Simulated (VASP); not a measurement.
# SnO2 (P4_2/mnm) in VASP: single point with PBE

Aim: the single point of SnO2 with PBE.

Everything below comes from runs of VASP 6.6.1. Logs are shortened: lines on timing, memory, paths and dates and some standing lists are left out, and cuts for length are marked.

**1. The cell of the first run**

Symmetry: P4_2/mnm, No. 136, tetragonal system. The conventional cell has a = 4.738 Å, b = 4.738 Å, c = 3.187 Å, α = 90.00°, β = 90.00°, γ = 90.00°. Sn (site symmetry mmm) has 6 O at 2.05 to 2.06 Å within 2.7 Å. O (site symmetry m2m) has 3 Sn at 2.05 to 2.06 Å and 1 O at 2.59 Å within 2.7 Å.

**2. Single point, PBE**

INCAR reads:

```
SYSTEM = SnO2
  PREC = Accurate
  ENCUT = 600
  EDIFF = 1E-6
  ISMEAR = 0
  SIGMA = 0.01
  LREAL = .FALSE.
  LASPH = .TRUE.
  NELM = 120
  ALGO = Normal
  ISIF = 2
  LWAVE = .FALSE.
  LCHARG = .FALSE.
  GGA = PE
  NBANDS = 35
  GGA_COMPAT = .FALSE.
```

KPOINTS reads:

```
regular mesh
0
G
  3 3 4
  0 0 0
```

POSCAR reads:

```
SnO2
1.0
    4.7380000000      0.0000000000      0.0000000000
    0.0000000000      4.7380000000      0.0000000000
    0.0000000000      0.0000000000      3.1865000000
Sn O
2 4
Direct
    0.0000000000      0.0000000000      0.0000000000
    0.5000000000      0.5000000000      0.5000000000
    0.3071000000      0.3071000000      0.0000000000
    0.1929000000      0.8071000000      0.5000000000
    0.6929000000      0.6929000000      0.0000000000
    0.8071000000      0.1929000000      0.5000000000
```

Potentials or basis: VASP PAW PBE potentials, release 64 (Sn_d, O).

Command:

```sh
cat potpaw_PBE.64/Sn_d/POTCAR potpaw_PBE.64/O/POTCAR > POTCAR
mpirun -np 1 vasp_std > vasp.out
```

OUTCAR:

```text
SYSTEM = SnO2
   PREC = Accurate
   ENCUT = 600
   EDIFF = 1E-6
   ISMEAR = 0
   LREAL = .FALSE.
   LASPH = .TRUE.
   NELM = 120
   ISIF = 2
   GGA = PE

 ion  position               nearest neighbor table
   1  0.000  0.000  0.000-   4 2.05   6 2.05   4 2.05   6 2.05   5 2.06   3 2.06   2 3.71   2 3.71
                             2 3.71   2 3.71   2 3.71   2 3.71   2 3.71   2 3.71
   2  0.500  0.500  0.500-   3 2.05   5 2.05   3 2.05   5 2.05   4 2.06   6 2.06   1 3.71   1 3.71
                             1 3.71   1 3.71   1 3.71   1 3.71   1 3.71   1 3.71
   3  0.307  0.307  0.000-   2 2.05   2 2.05   1 2.06
   4  0.193  0.807  0.500-   1 2.05   1 2.05   2 2.06
   5  0.693  0.693  0.000-   2 2.05   2 2.05   1 2.06
   6  0.807  0.193  0.500-   1 2.05   1 2.05   2 2.06

  LATTYP: Found a simple tetragonal cell.
 ALAT       =     4.7380000000
 C/A-ratio  =     0.6725411566

  Lattice vectors:

 A1 = (   4.7380000000,   0.0000000000,   0.0000000000)
 A2 = (   0.0000000000,   4.7380000000,   0.0000000000)
 A3 = (   0.0000000000,   0.0000000000,   3.1865000000)

Analysis of symmetry for initial positions (statically):
=====================================================================
 Subroutine PRICEL returns:
 Original cell was already a primitive cell.

 Routine SETGRP: Setting up the symmetry group for a
 simple tetragonal supercell.

 Subroutine GETGRP returns: Found 16 space group operations
 (whereof  8 operations were pure point group operations)
 out of a pool of 16 trial point group operations.

The static configuration has the point symmetry D_2h.
 The point group associated with its full space group is D_4h.

Analysis of symmetry for dynamics (positions and initial velocities):
=====================================================================
 Subroutine PRICEL returns:
 Original cell was already a primitive cell.

 Routine SETGRP: Setting up the symmetry group for a
 simple tetragonal supercell.

 Subroutine GETGRP returns: Found 16 space group operations
 (whereof  8 operations were pure point group operations)
 out of a pool of 16 trial point group operations.

The dynamic configuration has the point symmetry D_2h.
 The point group associated with its full space group is D_4h.

 Subroutine INISYM returns: Found 16 space group operations
 (whereof  8 operations are pure point group operations),
 and found     1 'primitive' translations

----------------------------------------------------------------------------------------

                                     Primitive cell

  volume of cell :      71.5326

  direct lattice vectors                    reciprocal lattice vectors
     4.738000000  0.000000000  0.000000000     0.211059519  0.000000000  0.000000000
     0.000000000  4.738000000  0.000000000     0.000000000  0.211059519  0.000000000
     0.000000000  0.000000000  3.186500000     0.000000000  0.000000000  0.313823945

  length of vectors
     4.738000000  4.738000000  3.186500000     0.211059519  0.211059519  0.313823945

  position of ions in fractional coordinates (direct lattice)
     0.000000000  0.000000000  0.000000000
     0.500000000  0.500000000  0.500000000
     0.307100000  0.307100000  0.000000000
     0.192900000  0.807100000  0.500000000
     0.692900000  0.692900000  0.000000000
     0.807100000  0.192900000  0.500000000

  ion indices of the primitive-cell ions
   primitive index   ion index
                 1           1
                 2           2
                 3           3
                 4           4
                 5           5
                 6           6

----------------------------------------------------------------------------------------

 KPOINTS: regular mesh

Automatic generation of k-mesh.
 Grid dimensions read from file:
 generate k-points for:    3    3    4

 Generating k-lattice:

  Cartesian coordinates                     Fractional coordinates (reciprocal lattice)
     0.070353173  0.000000000  0.000000000     0.333333333  0.000000000  0.000000000
     0.000000000  0.070353173  0.000000000     0.000000000  0.333333333  0.000000000
     0.000000000  0.000000000  0.078455986     0.000000000  0.000000000  0.250000000

  Length of vectors
     0.070353173  0.070353173  0.078455986

  Shift w.r.t. Gamma in fractional coordinates (k-lattice)
     0.000000000  0.000000000  0.000000000

 Subroutine IBZKPT returns following result:
 ===========================================

 Found      9 irreducible k-points:

 Following reciprocal coordinates:
            Coordinates               Weight
  0.000000  0.000000  0.000000      1.000000
  0.333333  0.000000  0.000000      4.000000
  0.333333  0.333333  0.000000      4.000000
  0.000000  0.000000  0.250000      2.000000
  0.333333  0.000000  0.250000      8.000000
  0.333333  0.333333  0.250000      8.000000
  0.000000  0.000000  0.500000      1.000000
  0.333333  0.000000  0.500000      4.000000
  0.333333  0.333333  0.500000      4.000000
   k-points           NKPTS =      9   k-points in BZ     NKDIM =      9   number of bands    NBANDS=     35
   number of dos      NEDOS =    301   number of ions     NIONS =      6
   total plane-waves  NPLWV =  44800
   dimension x,y,z NGX =    40 NGY =   40 NGZ =   28
   dimension x,y,z NGXF=    80 NGYF=   80 NGZF=   56
   ions per type =               2   4
   NGX,Y,Z   is equivalent  to a cutoff of  14.04, 14.04, 14.61 a.u.
   NGXF,Y,Z  is equivalent  to a cutoff of  28.07, 28.07, 29.22 a.u.
 SYSTEM =  SnO2
   PREC   = accura    normal or accurate (medium, high low for compatibility)
   ISTART =      0    job   : 0-new  1-cont  2-samecut
   ICHARG =      2    charge: 1-file 2-atom 10-const
   ISPIN  =      1    spin polarized calculation?
   LNONCOLLINEAR =      F non collinear calculations
   LSORBIT =      F    spin-orbit coupling
   LASPH  =      T    aspherical Exc in radial PAW
   ENCUT  =  600.0 eV  44.10 Ry    6.64 a.u.   9.46  9.46  6.36*2*pi/ulx,y,z
   NELM   =    120;   NELMIN=  2; NELMDL= -5     # of ELM steps
   EDIFF  = 0.1E-05   stopping-criterion for ELM
   LREAL  =      F    real-space projection
   EDIFFG = 0.1E-04   stopping-criterion for IOM
   NSW    =      0    number of steps for IOM
   IBRION =     -1    ionic relax: 0-MD 1-quasi-New 2-CG
   NFREE  =      0    steps in history (QN), initial steepest desc. (CG)
   ISIF   =      2    stress and relaxation
   ISYM   =      2    0-nonsym 1-usesym 2-fastsym
   POTIM  = 0.5000    time-step for ionic-motion
   TEBEG  =    0.0;   TEEND  =   0.0 temperature during run
   PSTRESS=    0.0 pullay stress
   NELECT =      52.0000    total number of electrons
   NUPDOWN=      -1.0000    fix difference up-down
   EMIN   =  10.00;   EMAX   =-10.00  energy-range for DOS
   EFERMI =   0.00;   METHOD = LEGACY
   ISMEAR =     0;   SIGMA  =   0.01  broadening in eV -4-tet -1-fermi 0-gaus
   EFERMI_NEDOS =   21; number of points for ismear=-14 and -15
   IALGO  =     38    algorithm
   IMIX   =      4    mixing-type and parameters
     AMIX     =   0.40;   BMIX     =  1.00
     AMIX_MAG =   1.60;   BMIX_MAG =  1.00
  volume/ion in A,a.u.               =      11.92        80.45
  Fermi-wavevector in a.u.,A,eV,Ry     =   1.472000  2.781677 29.480903  2.166785
  Thomas-Fermi vector in A             =   2.587068
   LORBIT       =      0    0 simple, 1 ext, 2 COOP (PROOUT), +10 PAW based schemes
   GGA     = PE    functional components
   LHFCALC =     F    Hartree Fock is set to
   AEXX    =    0.0000 exact exchange contribution
   IVDW    =     0    specifies the selected vdW correction
   LEPSILON=     F    determine dielectric tensor
   LRPA    =     F    only Hartree local field effects (RPA)
 non-spin polarized calculation
 Gauss-broadening in eV      SIGMA  =   0.01
  energy-cutoff  :      600.00
  volume of cell :       71.53
 maximum number of plane-waves:      2409
 NGX is ok and might be reduce to    40
   NGX = 19   NGY = 19   NGZ = 13

 number of electron      52.0000000 magnetization

 Free energy of the ion-electron system (eV)
  ---------------------------------------------------
  ext. energy  EPLUGINS =         0.00000000
  ---------------------------------------------------
  free energy    TOTEN  =       -37.15551078 eV

  energy without entropy =      -37.15551078  energy(sigma->0) =      -37.15551078

 E-fermi :   6.2454     XC(G=0): -11.2566

 val. band max:        6.1453126935   @ k =   0.0000   0.0000   0.0000
 cond. band min:       7.4156576231   @ k =   0.0000   0.0000   0.0000
 fundamental gap:      1.2703449296
 Fermi energy:         6.2453534348

 k-point     1 :       0.0000    0.0000    0.0000
  band No.  band energies     occupation
      1     -14.9649      2.00000
      2     -14.1875      2.00000
      3     -13.9055      2.00000
      4     -13.8829      2.00000
      5     -13.8829      2.00000
      6     -13.8033      2.00000
[... 27 lines left out ...]
     34      18.2530      0.00000
     35      18.7801      0.00000

 k-point     2 :       0.3333    0.0000    0.0000
  band No.  band energies     occupation
      1     -14.7974      2.00000
      2     -14.3923      2.00000
      3     -13.9054      2.00000
      4     -13.8894      2.00000
      5     -13.8773      2.00000
      6     -13.8771      2.00000
[... 27 lines left out ...]
     34      18.4444      0.00000
     35      18.7055      0.00000

 k-point     3 :       0.3333    0.3333    0.0000
  band No.  band energies     occupation
      1     -14.7584      2.00000
      2     -14.5642      2.00000
      3     -13.8937      2.00000
      4     -13.8848      2.00000
      5     -13.8807      2.00000
      6     -13.8782      2.00000
[... 27 lines left out ...]
     34      18.3360      0.00000
     35      18.5440      0.00000
[... 153 lines left out ...]
 k-point     8 :       0.3333    0.0000    0.5000
  band No.  band energies     occupation
      1     -14.8571      2.00000
      2     -14.8571      2.00000
      3     -13.9624      2.00000
      4     -13.9624      2.00000
      5     -13.7458      2.00000
      6     -13.7458      2.00000
[... 27 lines left out ...]
     34      17.9506      0.00000
     35      18.8476      0.00000

 k-point     9 :       0.3333    0.3333    0.5000
  band No.  band energies     occupation
      1     -14.8612      2.00000
      2     -14.7185      2.00000
      3     -14.2136      2.00000
      4     -13.9697      2.00000
      5     -13.7469      2.00000
      6     -13.7449      2.00000
[... 27 lines left out ...]
     34      17.8821      0.00000
     35      18.7938      0.00000

------------------------ aborting loop because EDIFF is reached ----------------------------------------

  FORCE on cell =-STRESS in cart. coord.  units (eV):
  Direction    XX          YY          ZZ          XY          YZ          ZX
  --------------------------------------------------------------------------------------
  -------------------------------------------------------------------------------------
  Total        4.6394215      4.6394215      6.1433029      0.0000000      0.0000000      0.0000000
  in kB      103.9131192    103.9131192    137.5968456      0.0000000      0.0000000      0.0000000
  external PRESSURE =     115.1410280 kB  Pullay stress =       0.0000000 kB

 VOLUME and BASIS-vectors are now :
 -----------------------------------------------------------------------------
  energy-cutoff  :      600.00
  volume of cell :       71.53
      direct lattice vectors                 reciprocal lattice vectors
     4.738000000  0.000000000  0.000000000     0.211059519  0.000000000  0.000000000
     0.000000000  4.738000000  0.000000000     0.000000000  0.211059519  0.000000000
     0.000000000  0.000000000  3.186500000     0.000000000  0.000000000  0.313823945

 POSITION                                       TOTAL-FORCE (eV/Angst)
 -----------------------------------------------------------------------------------
      0.00000      0.00000      0.00000         0.000000      0.000000     -0.000000
      2.36900      2.36900      1.59325         0.000000      0.000000     -0.000000
      1.45504      1.45504      0.00000        -0.208359     -0.208359      0.000000
      0.91396      3.82404      1.59325         0.208359     -0.208359      0.000000
      3.28296      3.28296      0.00000         0.208359      0.208359     -0.000000
      3.82404      0.91396      1.59325        -0.208359      0.208359     -0.000000
 -----------------------------------------------------------------------------------
    total drift:                               -0.000000     -0.000000      0.000000

  FREE ENERGIE OF THE ION-ELECTRON SYSTEM (eV)
  ---------------------------------------------------
  free  energy   TOTEN  =       -37.1555107775 eV

  energy  without entropy=      -37.1555107775  energy(sigma->0) =      -37.15551078
```

Wall time 30 s (1 thread of Intel Xeon 8481C, shared host); peak memory 0.2 GiB.

Results:

| Property | Result |
| --- | --- |
| Free energy | -37.1555 eV |
| Pressure | 11.5 GPa |
| Largest force | 0.295 eV/Å |
| Band gap on the k mesh | 1.27 eV |

Forces on the atoms (eV/Å):
```
Sn   0.000  0.000  0.000
Sn   0.000  0.000  0.000
O   -0.208 -0.208  0.000
O    0.208 -0.208  0.000
O    0.208  0.208  0.000
O   -0.208  0.208  0.000
```

Stress tensor (GPa, compression positive):
```
10.39  0.00  0.00
 0.00 10.39  0.00
 0.00  0.00 13.76
```

Caveat: the k points lie up to 0.49 Å⁻¹ apart; spin-orbit coupling is left out, which moves the levels of the heavy elements.
